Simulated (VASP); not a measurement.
Input of a VASP 6.6.1 run:

INCAR

```
ALGO = Normal
EDIFF = 1E-6
ENCUT = 520
GGA = PE
ISIF = 2
ISMEAR = -1
ISPIN = 2
LASPH = T
LCHARG = T
LELF = T
LMAXMIX = 4
LORBIT = 11
LREAL = F
LVHAR = T
LWAVE = F
MAGMOM = 1.5
NBANDS = 15
NELM = 150
PREC = Accurate
SIGMA = 0.08
```

KPOINTS

```
k-points
0
Gamma
  18 18 18
```

The input POSCAR:

```
Ni
1.0
   -1.4193551125      1.4193551125      1.4193551125
    1.4193551125     -1.4193551125      1.4193551125
    1.4193551125      1.4193551125     -1.4193551125
Ni
1
Direct
    0.0000000000      0.0000000000      0.0000000000
```

Potentials or basis: VASP PAW PBE potentials, release 64 (Ni).

Command:

```console
$ cat potpaw_PBE.64/Ni/POTCAR > POTCAR
$ mpirun -np 1 vasp_std > vasp.out
```

Task: Predict the net moment.

Result: 0.57 μB per cell.

Task: What does it give for the pressure?

Result: -6.6 GPa.

Task: Estimate the site moments.

Result: Ni +0.58 μB.

Time and hardware: the PBE single point behind this needed 37 s (wall time) on one MPI rank of Intel Xeon 6975P-C. The host was shared with other jobs, which can slow a run.
